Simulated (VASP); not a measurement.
SnB17N18 (a cell with a defect): single point with PBE

The system is SnB17N18 (a cell with a defect).

```
B N Sn
1.0
     7.46503    0.00000    0.00000
    -3.73252    6.46491    0.00000
     0.00000    0.00000    6.49548
B N Sn
17 18 1
Direct
  0.10519 0.20947 0.24305
  0.22307 0.11884 0.79655
  0.10682 0.54394 0.24213
  0.22215 0.45950 0.76470
  0.10622 0.87549 0.24847
  0.22929 0.79098 0.80798
  0.43602 0.20284 0.23585
  0.56270 0.11872 0.79961
  0.43605 0.54640 0.23269
  0.43871 0.87533 0.24820
  0.55891 0.79452 0.74398
  0.77371 0.20950 0.24335
  0.89429 0.12166 0.75723
  0.78007 0.54671 0.23191
  0.90530 0.45965 0.76714
  0.77334 0.87713 0.23745
  0.90267 0.79490 0.74555
  0.11757 0.23429 0.76312
  0.21647 0.09872 0.24953
  0.11904 0.56838 0.81873
  0.21680 0.43223 0.23930
  0.11594 0.90016 0.80314
  0.21701 0.76569 0.25608
  0.44323 0.21978 0.81456
  0.55056 0.09856 0.24933
  0.42669 0.58424 0.69215
  0.55051 0.43223 0.25161
  0.45245 0.89992 0.80272
  0.55035 0.76575 0.23556
  0.78432 0.23428 0.76689
  0.88361 0.09890 0.24440
  0.82618 0.58488 0.69707
  0.88378 0.43217 0.23901
  0.78333 0.89914 0.73798
  0.88397 0.76599 0.23533
  0.54765 0.42538 0.59022
```

```json
{
  "Program": "VASP 6.6.1",
  "Task": "single point",
  "Functional": "PBE",
  "Potentials or basis": "VASP PAW PBE potentials, release 64 (B, N, Sn_d)",
  "Cutoff": "520 eV",
  "k mesh": "2 × 2 × 2, shifted",
  "Occupations": "fermi-dirac, width 0.01 eV",
  "Spin": "no spin polarisation",
  "Dipole correction": "no",
  "Charge": "1",
  "Further INCAR settings": "LREAL = Auto; ALGO = Normal; EDIFF = 1e-06; NBANDS = 102; NELECT = 154.0"
}
```

* Largest force: 0.260 eV/Å

Forces in eV/Å, atoms in the order of the input:
```
B   -0.183  0.131  0.016
B    0.003 -0.144  0.101
B   -0.215  0.117  0.005
B    0.211 -0.063 -0.122
B   -0.170  0.115 -0.042
B    0.122 -0.115  0.056
B   -0.131  0.056  0.006
B    0.116 -0.105 -0.041
B   -0.187  0.110 -0.041
B   -0.188  0.104  0.000
B    0.119 -0.152 -0.104
B   -0.175  0.110 -0.027
B    0.089 -0.087  0.030
B   -0.136  0.086  0.003
B    0.121 -0.078  0.040
B   -0.206  0.116  0.005
B    0.194 -0.010 -0.021
N   -0.029  0.044  0.007
N    0.180 -0.100 -0.013
N   -0.230  0.121  0.006
N    0.210 -0.137 -0.025
N   -0.190  0.104  0.014
N    0.200 -0.130  0.023
N    0.060  0.198 -0.066
N    0.141 -0.077 -0.005
N   -0.132  0.095  0.075
N    0.104 -0.072  0.016
N   -0.153  0.124  0.095
N    0.195 -0.101 -0.027
N   -0.123  0.112 -0.025
N    0.188 -0.117  0.000
N   -0.153 -0.117 -0.101
N    0.188 -0.086  0.010
N   -0.079  0.050  0.025
N    0.169 -0.124 -0.001
Sn   0.068  0.022  0.130
```

Levels at points of the mesh, in eV from the Fermi level:
| k point | band 73 | band 74 | band 75 | band 76 | band 77 | band 78 | band 79 | band 80 | band 81 | band 82 |
| --- | --- | --- | --- | --- | --- | --- | --- | --- | --- | --- |
| (0.25, 0.25, 0.25) | -1.40 | -1.00 | -0.79 | -0.64 | -0.47 | 2.30 | 3.61 | 3.91 | 4.27 | 4.68 |

It took 24 min on 1 thread of Intel(R) Xeon(R) Platinum 8259CL CPU @ 2.50GHz (Skylake/Cascade Lake), on a shared host, peak memory 0.52 GiB.

Caveat: the cell carries a net charge on a neutralising background, which shifts energy and pressure; the cell is charged against a uniform background, so pressure and absolute levels hang on convention; spin-orbit coupling is left out, which moves the levels of the heavy elements.
